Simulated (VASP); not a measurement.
# Sn2GeO3 (P4/nmm) in VASP: further runs

Aim: see how the results for Sn2GeO3 move with the level of theory and the settings. Levels: LDA, PBE. Tasks: single point.

Everything below comes from runs of VASP 6.6.1. Logs are shortened: lines on timing, memory, paths and dates and some standing lists are left out, and cuts for length are marked.

**1. The cell of the first run**

The structure is tetragonal, space group P4/nmm (No. 129). The conventional cell has a = 3.792 Å, b = 3.792 Å, c = 14.703 Å, α = 90.00°, β = 90.00°, γ = 90.00°. Within 3.0 Å of Sn (site symmetry 4mm) lie 4 O at 2.24 Å. Sn (site symmetry 4mm) has 4 O at 2.24 Å within 3.0 Å. Ge (site symmetry 4mm) has 4 O at 2.13 Å within 2.8 Å. O (site symmetry 2mm) has 2 Ge at 2.13 Å and 2 Sn at 2.24 Å and 4 O at 2.68 Å within 2.8 Å. Within 3.0 Å of O (site symmetry -4m2) lie 4 Sn at 2.24 Å and 4 O at 2.68 Å.

**2. Single point, LDA**

The input, INCAR:

```
SYSTEM = Sn2GeO3
  ALGO = Normal
  EDIFF = 1E-6
  ENCUT = 520
  ISIF = 2
  ISMEAR = 0
  LASPH = .True.
  LCHARG = .True.
  LELF = .True.
  LREAL = .False.
  LVHAR = .True.
  LWAVE = .False.
  NBANDS = 72
  NELM = 80
  PREC = Accurate
  SIGMA = 0.02
```

The input, KPOINTS:

```
k-points
0
Gamma
  8 8 2
  0 0 0
```

The input, POSCAR:

```
Sn2GeO3
1.0
    3.7917069000      0.0000000000      0.0000000000
    0.0000000000      3.7917069000      0.0000000000
    0.0000000000      0.0000000000     14.7027087000
Sn Ge O
4 2 6
Direct
    0.0000000000      0.5000000000      0.0808040000
    0.0000000000      0.5000000000      0.4077410000
    0.5000000000      0.0000000000      0.9191960000
    0.5000000000      0.0000000000      0.5922590000
    0.0000000000      0.5000000000      0.7395080000
    0.5000000000      0.0000000000      0.2604920000
    0.0000000000      0.0000000000      0.6728030000
    0.0000000000      0.0000000000      0.0000000000
    0.0000000000      0.0000000000      0.3271970000
    0.5000000000      0.5000000000      0.6728030000
    0.5000000000      0.5000000000      0.0000000000
    0.5000000000      0.5000000000      0.3271970000
```

Potentials or basis: VASP PAW LDA potentials, release 64 (Sn_d, Ge_d, O).

Run with:

```
$ cat potpaw_LDA.64/Sn_d/POTCAR potpaw_LDA.64/Ge_d/POTCAR potpaw_LDA.64/O/POTCAR > POTCAR
$ mpirun -np 1 vasp_std > vasp.out
```

OUTCAR:

```text
SYSTEM = Sn2GeO3
   EDIFF = 1E-6
   ENCUT = 520
   ISIF = 2
   ISMEAR = 0
   LASPH = .True.
   LREAL = .False.
   NELM = 80
   PREC = Accurate

 ion  position               nearest neighbor table
   1  0.000  0.500  0.081-   8 2.24  11 2.24   8 2.24  11 2.24   3 3.58   3 3.58   3 3.58   3 3.58

   2  0.000  0.500  0.408-   9 2.24  12 2.24   9 2.24  12 2.24
   3  0.500  0.000  0.919-   8 2.24  11 2.24  11 2.24   8 2.24   1 3.58   1 3.58   1 3.58   1 3.58

   4  0.500  0.000  0.592-   7 2.24  10 2.24  10 2.24   7 2.24
   5  0.000  0.500  0.740-   7 2.13  10 2.13   7 2.13  10 2.13
   6  0.500  0.000  0.260-   9 2.13  12 2.13  12 2.13   9 2.13
   7  0.000  0.000  0.673-   5 2.13   5 2.13   4 2.24   4 2.24
   8  0.000  0.000  0.000-   1 2.24   3 2.24   1 2.24   3 2.24
   9  0.000  0.000  0.327-   6 2.13   6 2.13   2 2.24   2 2.24
  10  0.500  0.500  0.673-   5 2.13   5 2.13   4 2.24   4 2.24
  11  0.500  0.500  0.000-   1 2.24   3 2.24   3 2.24   1 2.24
  12  0.500  0.500  0.327-   6 2.13   6 2.13   2 2.24   2 2.24

  LATTYP: Found a simple tetragonal cell.
 ALAT       =     3.7917069000
 C/A-ratio  =     3.8775963142

  Lattice vectors:

 A1 = (   3.7917069000,   0.0000000000,   0.0000000000)
 A2 = (   0.0000000000,   3.7917069000,   0.0000000000)
 A3 = (   0.0000000000,   0.0000000000,  14.7027087000)

Analysis of symmetry for initial positions (statically):
=====================================================================
 Subroutine PRICEL returns:
 Original cell was already a primitive cell.

 Routine SETGRP: Setting up the symmetry group for a
 simple tetragonal supercell.

 Subroutine GETGRP returns: Found 16 space group operations
 (whereof  8 operations were pure point group operations)
 out of a pool of 16 trial point group operations.

The static configuration has the point symmetry D_2d.
 The point group associated with its full space group is D_4h.

Analysis of symmetry for dynamics (positions and initial velocities):
=====================================================================
 Subroutine PRICEL returns:
 Original cell was already a primitive cell.

 Routine SETGRP: Setting up the symmetry group for a
 simple tetragonal supercell.

 Subroutine GETGRP returns: Found 16 space group operations
 (whereof  8 operations were pure point group operations)
 out of a pool of 16 trial point group operations.

The dynamic configuration has the point symmetry D_2d.
 The point group associated with its full space group is D_4h.

 Subroutine INISYM returns: Found 16 space group operations
 (whereof  8 operations are pure point group operations),
 and found     1 'primitive' translations

----------------------------------------------------------------------------------------

                                     Primitive cell

  volume of cell :     211.3814

  direct lattice vectors                    reciprocal lattice vectors
     3.791706900  0.000000000  0.000000000     0.263733465  0.000000000  0.000000000
     0.000000000  3.791706900  0.000000000     0.000000000  0.263733465  0.000000000
     0.000000000  0.000000000 14.702708700     0.000000000  0.000000000  0.068014678

  length of vectors
     3.791706900  3.791706900 14.702708700     0.263733465  0.263733465  0.068014678

  position of ions in fractional coordinates (direct lattice)
     0.000000000  0.500000000  0.080804000
     0.000000000  0.500000000  0.407741000
     0.500000000  0.000000000  0.919196000
     0.500000000  0.000000000  0.592259000
     0.000000000  0.500000000  0.739508000
     0.500000000  0.000000000  0.260492000
     0.000000000  0.000000000  0.672803000
     0.000000000  0.000000000  0.000000000
     0.000000000  0.000000000  0.327197000
     0.500000000  0.500000000  0.672803000
     0.500000000  0.500000000  0.000000000
     0.500000000  0.500000000  0.327197000

  ion indices of the primitive-cell ions
   primitive index   ion index
                 1           1
                 2           2
                 3           3
                 4           4
                 5           5
                 6           6
                 7           7
                 8           8
                 9           9
                10          10
                11          11
                12          12

----------------------------------------------------------------------------------------

 KPOINTS: k-points

Automatic generation of k-mesh.
 Grid dimensions read from file:
 generate k-points for:    8    8    2

 Generating k-lattice:

  Cartesian coordinates                     Fractional coordinates (reciprocal lattice)
     0.032966683  0.000000000  0.000000000     0.125000000  0.000000000  0.000000000
     0.000000000  0.032966683  0.000000000     0.000000000  0.125000000  0.000000000
     0.000000000  0.000000000  0.034007339     0.000000000  0.000000000  0.500000000

  Length of vectors
     0.032966683  0.032966683  0.034007339

  Shift w.r.t. Gamma in fractional coordinates (k-lattice)
     0.000000000  0.000000000  0.000000000

 Subroutine IBZKPT returns following result:
 ===========================================

 Found     30 irreducible k-points:

 Following reciprocal coordinates:
            Coordinates               Weight
  0.000000  0.000000  0.000000      1.000000
  0.125000  0.000000  0.000000      4.000000
  0.250000  0.000000  0.000000      4.000000
  0.375000  0.000000  0.000000      4.000000
  0.500000  0.000000  0.000000      2.000000
  0.125000  0.125000  0.000000      4.000000
[... 16 lines left out ...]
  0.375000  0.125000  0.500000      8.000000
  0.500000  0.125000  0.500000      4.000000
 [... further k-points ...]
   k-points           NKPTS =     30   k-points in BZ     NKDIM =     30   number of bands    NBANDS=     72
   number of dos      NEDOS =    301   number of ions     NIONS =     12
   total plane-waves  NPLWV =  87808
   dimension x,y,z NGX =    28 NGY =   28 NGZ =  112
   dimension x,y,z NGXF=    56 NGYF=   56 NGZF=  224
   ions per type =               4   2   6
   NGX,Y,Z   is equivalent  to a cutoff of  12.28, 12.28, 12.66 a.u.
   NGXF,Y,Z  is equivalent  to a cutoff of  24.55, 24.55, 25.33 a.u.
 SYSTEM =  Sn2GeO3
   PREC   = accura    normal or accurate (medium, high low for compatibility)
   ISTART =      0    job   : 0-new  1-cont  2-samecut
   ICHARG =      2    charge: 1-file 2-atom 10-const
   ISPIN  =      1    spin polarized calculation?
   LNONCOLLINEAR =      F non collinear calculations
   LSORBIT =      F    spin-orbit coupling
   LASPH  =      T    aspherical Exc in radial PAW
   ENCUT  =  520.0 eV  38.22 Ry    6.18 a.u.   7.05  7.05 27.34*2*pi/ulx,y,z
   NELM   =     80;   NELMIN=  2; NELMDL= -5     # of ELM steps
   EDIFF  = 0.1E-05   stopping-criterion for ELM
   LREAL  =      F    real-space projection
[... 7 lines left out ...]
   TEBEG  =    0.0;   TEEND  =   0.0 temperature during run
   PSTRESS=    0.0 pullay stress
   NELECT =     120.0000    total number of electrons
   NUPDOWN=      -1.0000    fix difference up-down
   EMIN   =  10.00;   EMAX   =-10.00  energy-range for DOS
   EFERMI =   0.00;   METHOD = LEGACY
   ISMEAR =     0;   SIGMA  =   0.02  broadening in eV -4-tet -1-fermi 0-gaus
   EFERMI_NEDOS =   21; number of points for ismear=-14 and -15
   IALGO  =     38    algorithm
   IMIX   =      4    mixing-type and parameters
     AMIX     =   0.40;   BMIX     =  1.00
     AMIX_MAG =   1.60;   BMIX_MAG =  1.00
  volume/ion in A,a.u.               =      17.62       118.87
  Fermi-wavevector in a.u.,A,eV,Ry     =   1.355542  2.561603 25.000623  1.837494
  Thomas-Fermi vector in A             =   2.482621
   LORBIT       =      0    0 simple, 1 ext, 2 COOP (PROOUT), +10 PAW based schemes
   GGA     = CA    functional components
   LHFCALC =     F    Hartree Fock is set to
   AEXX    =    0.0000 exact exchange contribution
   IVDW    =     0    specifies the selected vdW correction
   LEPSILON=     F    determine dielectric tensor
   LRPA    =     F    only Hartree local field effects (RPA)
 non-spin polarized calculation
 Gauss-broadening in eV      SIGMA  =   0.02
  energy-cutoff  :      520.00
  volume of cell :      211.38
 maximum number of plane-waves:      5740
   NGX = 15   NGY = 15   NGZ = 55

 number of electron     119.9999946 magnetization

 Free energy of the ion-electron system (eV)
  ---------------------------------------------------
  ext. energy  EPLUGINS =         0.00000000
  ---------------------------------------------------
  free energy    TOTEN  =       -77.23008116 eV

  energy without entropy =      -77.23008116  energy(sigma->0) =      -77.23008116

 E-fermi :   5.2548     XC(G=0): -10.4151

 val. band max:        5.1626214399   @ k =   0.1250   0.1250   0.0000
 cond. band min:       6.0044658703   @ k =   0.5000   0.5000   0.0000
 fundamental gap:      0.8418444304
 Fermi energy:         5.2547715775

 k-point     1 :       0.0000    0.0000    0.0000
  band No.  band energies     occupation
      1     -19.4924      2.00000
      2     -19.4924      2.00000
      3     -19.4308      2.00000
      4     -19.4308      2.00000
      5     -19.4241      2.00000
      6     -19.4241      2.00000
[... 64 lines left out ...]
     71      10.4890      0.00000
     72      10.4890      0.00000

 k-point     2 :       0.1250    0.0000    0.0000
  band No.  band energies     occupation
      1     -19.4895      2.00000
      2     -19.4895      2.00000
      3     -19.4313      2.00000
      4     -19.4313      2.00000
      5     -19.4271      2.00000
      6     -19.4271      2.00000
[... 64 lines left out ...]
     71      10.3331      0.00000
     72      10.4961      0.00000

 k-point     3 :       0.2500    0.0000    0.0000
  band No.  band energies     occupation
      1     -19.4823      2.00000
      2     -19.4823      2.00000
      3     -19.4342      2.00000
      4     -19.4342      2.00000
      5     -19.4326      2.00000
      6     -19.4326      2.00000
[... 1564 lines left out ...]
     71      10.8412      0.00000
     72      11.1462      0.00000

 k-point    24 :       0.5000    0.1250    0.5000
  band No.  band energies     occupation
      1     -19.4665      2.00000
      2     -19.4665      2.00000
      3     -19.4464      2.00000
      4     -19.4464      2.00000
      5     -19.4349      2.00000
      6     -19.4349      2.00000
[... 64 lines left out ...]
     71      10.7354      0.00000
     72      10.7354      0.00000

 [... further k-points ...]
[... 5 lines left out ...]
  --------------------------------------------------------------------------------------
  -------------------------------------------------------------------------------------
  Total       -8.9514626     -8.9514626     -6.9247700      0.0000000      0.0000000      0.0000000
  in kB      -67.8481033    -67.8481033    -52.4866756      0.0000000      0.0000000      0.0000000
  external PRESSURE =     -62.7276274 kB  Pullay stress =       0.0000000 kB

 VOLUME and BASIS-vectors are now :
 -----------------------------------------------------------------------------
  energy-cutoff  :      520.00
  volume of cell :      211.38
      direct lattice vectors                 reciprocal lattice vectors
     3.791706900  0.000000000  0.000000000     0.263733465  0.000000000  0.000000000
     0.000000000  3.791706900  0.000000000     0.000000000  0.263733465  0.000000000
     0.000000000  0.000000000 14.702708700     0.000000000  0.000000000  0.068014678

 POSITION                                       TOTAL-FORCE (eV/Angst)
 -----------------------------------------------------------------------------------
      0.00000      1.89585      1.18804         0.000000     -0.000000     -0.501666
      0.00000      1.89585      5.99490        -0.000000      0.000000     -0.524380
      1.89585      0.00000     13.51467        -0.000000      0.000000      0.501666
      1.89585      0.00000      8.70781         0.000000      0.000000      0.524380
      0.00000      1.89585     10.87277         0.000000      0.000000     -0.429671
      1.89585      0.00000      3.82994        -0.000000      0.000000      0.429671
      0.00000      0.00000      9.89203        -0.000000      0.000000     -0.044337
      0.00000      0.00000      0.00000        -0.000000      0.000000     -0.000000
      0.00000      0.00000      4.81068        -0.000000      0.000000      0.044337
      1.89585      1.89585      9.89203        -0.000000     -0.000000     -0.044337
      1.89585      1.89585      0.00000        -0.000000     -0.000000     -0.000000
      1.89585      1.89585      4.81068        -0.000000      0.000000      0.044337
 -----------------------------------------------------------------------------------
    total drift:                                0.000000      0.000000     -0.000000

  FREE ENERGIE OF THE ION-ELECTRON SYSTEM (eV)
  ---------------------------------------------------
  free  energy   TOTEN  =       -77.2300811614 eV

  energy  without entropy=      -77.2300811614  energy(sigma->0) =      -77.23008116
```

It took 7 min on 1 thread of AMD EPYC 7R43 (Zen 3), shared host; peak memory 0.43 GiB.

Results:

* Free energy: -77.2301 eV
* Pressure: -6.3 GPa
* Largest force: 0.524 eV/Å
* Band gap on the k mesh: 0.84 eV (least direct gap 1.42 eV)

Forces on the atoms (eV/Å):
```
Sn   0.000  0.000 -0.502
Sn   0.000  0.000 -0.524
Sn   0.000  0.000  0.502
Sn   0.000  0.000  0.524
Ge   0.000  0.000 -0.430
Ge   0.000  0.000  0.430
O    0.000  0.000 -0.044
O    0.000  0.000  0.000
O    0.000  0.000  0.044
O    0.000  0.000 -0.044
O    0.000  0.000  0.000
O    0.000  0.000  0.044
```

Levels at points of the mesh, in eV from the valence-band top:
```
           k point  band 58  band 59  band 60  band 61  band 62  band 63
(0.00, 0.00, 0.00)    -1.13    -0.84    -0.11     1.31     1.64     2.46
(0.50, 0.00, 0.00)    -1.44    -1.38    -1.38     2.67     2.67     2.93
(0.50, 0.50, 0.00)    -1.83    -1.47    -1.47     0.84     0.84     2.07
(0.00, 0.00, 0.50)    -1.54    -0.60    -0.11     1.50     1.56     2.33
(0.50, 0.00, 0.50)    -1.76    -1.22    -1.22     2.67     2.67     2.94
(0.50, 0.50, 0.50)    -1.83    -1.55    -1.55     1.12     1.12     1.33
```

Caveat: the cell stands under tension; spin-orbit coupling is left out, which moves the levels of the heavy elements. A k mesh can miss the band edges.

**3. Single point, PBE**

The input, INCAR:

```
PREC = Accurate
ENCUT = 520
EDIFF = 1E-6
ISMEAR = 0
SIGMA = 0.02
LREAL = F
LASPH = T
NELM = 100
ALGO = Normal
ISIF = 2
LWAVE = F
LCHARG = F
GGA = PE
NBANDS = 72
```

The input, KPOINTS:

```
regular mesh
0
Gamma
  8 8 2
```

POSCAR is that of step 2.

Potentials or basis: VASP PAW PBE potentials, release 64 (Sn_d, Ge_d, O).

Run with:

```
$ cat potpaw_PBE.64/Sn_d/POTCAR potpaw_PBE.64/Ge_d/POTCAR potpaw_PBE.64/O/POTCAR > POTCAR
$ mpirun -np 1 vasp_std > vasp.out
```

Run time: 14 min. Hardware: 1 thread of AMD EPYC 7R13, shared host; peak memory 0.49 GiB.

Results (log left out):

```yaml
Free_energy: -68.5066 eV
Pressure: 0.2 GPa
Largest_force: 0.086 eV/Å
Band_gap_on_the_k_mesh: 0.84 eV (least direct gap 1.50 eV)
```

Forces on the atoms (eV/Å):
```
Sn   0.000  0.000  0.086
Sn   0.000  0.000  0.078
Sn   0.000  0.000 -0.086
Sn   0.000  0.000 -0.078
Ge   0.000  0.000  0.061
Ge   0.000  0.000 -0.061
O    0.000  0.000  0.009
O    0.000  0.000  0.000
O    0.000  0.000 -0.009
O    0.000  0.000  0.009
O    0.000  0.000  0.000
O    0.000  0.000 -0.009
```

Levels at points of the mesh, in eV from the valence-band top:
```csv
k point,band 58,band 59,band 60,band 61,band 62,band 63
"(0.00, 0.00, 0.00)",-1.18,-0.86,-0.08,1.42,1.76,2.53
"(0.50, 0.00, 0.00)",-1.49,-1.41,-1.41,2.71,2.71,2.96
"(0.50, 0.50, 0.00)",-1.85,-1.48,-1.48,0.84,0.84,2.06
"(0.00, 0.00, 0.50)",-1.60,-0.59,-0.09,1.55,1.70,2.43
"(0.50, 0.00, 0.50)",-1.80,-1.26,-1.26,2.70,2.70,2.98
"(0.50, 0.50, 0.50)",-1.85,-1.56,-1.56,1.10,1.10,1.34
```

Caveat: spin-orbit coupling is left out, which moves the levels of the heavy elements.
